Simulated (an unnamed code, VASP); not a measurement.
Sn4F in VASP and in the unnamed code

File INCAR:

```
PREC = Accurate
ENCUT = 520
EDIFF = 1E-7
ISMEAR = 0
SIGMA = 0.1
LREAL = False
LASPH = True
NELM = 80
ALGO = Normal
ISIF = 2
LWAVE = False
LCHARG = True
GGA = PE
LELF = True
LVHAR = True
NBANDS = 74
```

Contents of KPOINTS:

```
Automatic mesh
0
Gamma
  4 2 4
```

File POSCAR:

```
Sn4F
1.0
    5.1532321433      0.0000000000      0.0000000000
    0.0000000000      9.1681326435      0.0000000000
   -0.0615579709      0.0000000000      5.4810980540
Sn F
8 2
Direct
    0.0556624331      0.4095759961      0.4697576626
    0.9438434304      0.9091635521      0.5280353689
    0.4438658819      0.1105879321      0.4102242563
    0.5548806425      0.6121465442      0.5900705895
    0.5548806425      0.3878534558      0.0900705895
    0.4438658819      0.8894120679      0.9102242563
    0.0556624331      0.5904240039      0.9697576626
    0.9438434304      0.0908364479      0.0280353689
    0.4978925230      0.2481373168      0.7517770448
    0.4978925230      0.7518626832      0.2517770448
```

Input for the unnamed code:

```yaml
crystal:
  lattice:
    - [5.1532321433, 0.0, 0.0]
    - [0.0, 9.1681326435, 0.0]
    - [-0.0615579709, 0.0, 5.481098054]
  atoms:
    - { symbol: Sn, position: [0.0556624331, 0.4095759961, 0.4697576626] }
    - { symbol: Sn, position: [0.9438434304, 0.9091635521, 0.5280353689] }
    - { symbol: Sn, position: [0.4438658819, 0.1105879321, 0.4102242563] }
    - { symbol: Sn, position: [0.5548806425, 0.6121465442, 0.5900705895] }
    - { symbol: Sn, position: [0.5548806425, 0.3878534558, 0.0900705895] }
    - { symbol: Sn, position: [0.4438658819, 0.8894120679, 0.9102242563] }
    - { symbol: Sn, position: [0.0556624331, 0.5904240039, 0.9697576626] }
    - { symbol: Sn, position: [0.9438434304, 0.0908364479, 0.0280353689] }
    - { symbol: F, position: [0.497892523, 0.2481373168, 0.7517770448] }
    - { symbol: F, position: [0.497892523, 0.7518626832, 0.2517770448] }
basis:
  ecutwfc: 420
kpoints:
  mp_grid: { grid: [4, 2, 4] }
hamiltonian:
  xc: pbe
scf:
  occupations: { method: gaussian, width: 0.1 }
  lower_state_search: "off"
output:
  forces: true
  stress: true
  eigenvalues: true
```

Change from the starting cell: the structure that the rattled cell fell into.

Alike in both runs: task single point; functional PBE; k mesh 4 × 2 × 4; occupations gaussian, width 0.1 eV; no spin polarisation.

|  | VASP | unnamed code |
| --- | --- | --- |
| version | VASP 6.6.1 | unnamed code |
| potentials or method | VASP PAW PBE potentials, release 64 (Sn_d, F) | scalar-relativistic, plane waves, PAW |
| plane-wave cutoff (eV) | 520 | 420 |
| valence electrons in the cell | 126 | 126 |

```tsv
	VASP	unnamed code	unnamed code less VASP
gap on the k mesh at the Fermi level (eV)	none	none	-
pressure (GPa)	0.3	0.4	+0.06
traceless stress, the component that is largest in VASP (GPa)	-0.55	-0.51	+0.037
rms of the force components (eV/Å)	0.043	0.037	-0.0063
```

Atom by atom the forces differ by 0.009 eV/Å (rms over components). A gap of «none» marks a metal or a gap that the smearing closes. With one functional, cell and mesh, what is left measures potentials, basis and numerics.

Run times:

|  | VASP | unnamed code |
| --- | --- | --- |
| wall time | not given | 28 s |
| run on | 1 core | 1 thread |
| processor | Intel Xeon Platinum 8488C (Sapphire Rapids) | Intel Xeon at 2.7 GHz |
| launch command | `mpirun -np 1 vasp_std > vasp.out` | `dft run input.yaml --threads 1 --pin off --max-ram 2560MiB --backend cpu --events-out ev --progress --plain --runs-dir out` |

Each time is that of a single run on a shared host, so it is rough. A run may also have computed things that aren't shown. The unnamed code was a development build.
